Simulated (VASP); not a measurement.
Wanted: the native input for a VASP 6.6.1 run.

| Item | Value |
| --- | --- |
| Task | single point |
| Functional | r2SCAN |
| Potentials or basis | VASP PAW PBE potentials, release 64 (In_d, Sb) |
| Cutoff | 520 eV |
| k mesh | 6 × 6 × 6 |
| Occupations | fermi-dirac, width 0.02 eV |
| Spin | non-collinear spin, zero start, spin-orbit coupling |
| Starting moments | [[0.0, 0.0, 0.0], [0.0, 0.0, 0.0]] μB |
| Dipole correction | no |
| Further INCAR settings | ALGO = Normal; EDIFF = 1e-07; NBANDS = 30 |

InSb:

```xyz
2
Lattice="0.1392 3.2876 3.2876 3.2876 0.1392 3.2876 3.2876 3.2876 0.1392" Properties=species:S:1:pos:R:3 pbc="T T T"
In    0.0241    0.0241    0.0241
Sb    1.6545    1.6545    1.6545
```

This cell differs from its parent crystal: epitaxial 111 strain -4.0%.

These files were run (other wordings do the same):

POSCAR

```
InSb
1.0
    0.1392282901      3.2875607869      3.2875607869
    3.2875607869      0.1392282901      3.2875607869
    3.2875607869      3.2875607869      0.1392282901
In Sb
1 1
Direct
    0.0035893820      0.0035893820      0.0035893820
    0.2464106180      0.2464106180      0.2464106180
```

INCAR.step1

```
PREC = Accurate
ENCUT = 520
ISMEAR = -1
SIGMA = 0.02
LREAL = F
LASPH = T
NELM = 150
MAGMOM = 0 0 0 0 0 0
LSORBIT = T
GGA_COMPAT = F
NBANDS = 30
GGA = PE
ALGO = Normal
EDIFF = 1E-4
LWAVE = T
LCHARG = F
```

INCAR.step2

```
PREC = Accurate
ENCUT = 520
EDIFF = 1E-7
ISMEAR = -1
SIGMA = 0.02
LREAL = F
LASPH = T
NELM = 150
ALGO = Normal
ISIF = 2
LWAVE = F
LCHARG = F
MAGMOM = 0 0 0 0 0 0
LORBIT = 11
LSORBIT = T
GGA_COMPAT = F
LORBMOM = T
METAGGA = R2SCAN
LMIXTAU = T
NBANDS = 30
ISTART = 1
```

KPOINTS

```
regular mesh
0
Gamma
  6 6 6
```

Potentials or basis: VASP PAW PBE potentials, release 64 (In_d, Sb).

Launch:

```bash
$ cat potpaw_PBE.64/In_d/POTCAR potpaw_PBE.64/Sb/POTCAR > POTCAR
$ cp INCAR.step1 INCAR
$ mpirun -np 1 vasp_ncl > vasp.out
$ cp INCAR.step2 INCAR
$ mpirun -np 1 vasp_ncl > vasp.out
```

It gave:

```json
{
  "Pressure": "2.9 GPa",
  "Largest force": "0.013 eV/Å",
  "Net moment": "0.00 μB per cell",
  "Valence electrons inside the program's atomic spheres": "In 11.50; Sb 2.51"
}
```

Caveat: the cell differs from its parent crystal (epitaxial 111 strain -4.0%); the PAW data sets were made with another functional, which shifts forces and pressure a little.

Wall time 22 min on 1 thread of Intel Xeon 8259CL, with other jobs on the host, peak memory 0.56 GiB.
